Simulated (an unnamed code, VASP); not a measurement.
## Ta: VASP beside the unnamed code

```xyz
1
Lattice="-1.6235 1.6235 1.6235 1.6235 -1.6235 1.6235 1.6235 1.6235 -1.6235" Properties=species:S:1:pos:R:3 pbc="T T T"
Ta    0.0000    0.0000    0.0000
```

Alike in both runs: functional LDA; k mesh 8 × 8 × 8; occupations gaussian, width 0.1 eV; no spin polarisation.

The unnamed code relaxed the structure, and its values are those at the end. VASP's run is a single point on that final structure, the one shown.

```csv
,VASP,unnamed code
version,VASP 6.6.1,unnamed code
potentials or method,"VASP PAW LDA potentials, release 64 (Ta_sv_GW), cutoff 500 eV","scalar-relativistic, plane waves, PAW"
valence electrons in the cell,13,13
```

```tsv
	VASP	unnamed code	unnamed code less VASP
gap on the k mesh at the Fermi level (eV)	none	none	-
pressure (GPa)	-0.5	0.0	+0.55
```

LDA's correlation is that of Perdew and Zunger in VASP and of Perdew and Wang (1992) in the unnamed code. A gap of «none» marks a metal or a gap that the smearing closes.

Neither program's run includes spin-orbit coupling.

Time and hardware:

- unnamed code: 0.91 s of wall time on 4 threads of an Arm Neoverse V2, started by `dft run input.yaml --threads 4 --pin off --max-ram 10240MiB --backend cpu --events-out ev --progress --plain --runs-dir out`.

Each run was timed once on a host shared with other jobs, which can slow it. The unnamed code's time covers its whole relaxation, of 5 steps. The unnamed code was a development build. These times show the scale of the cost.
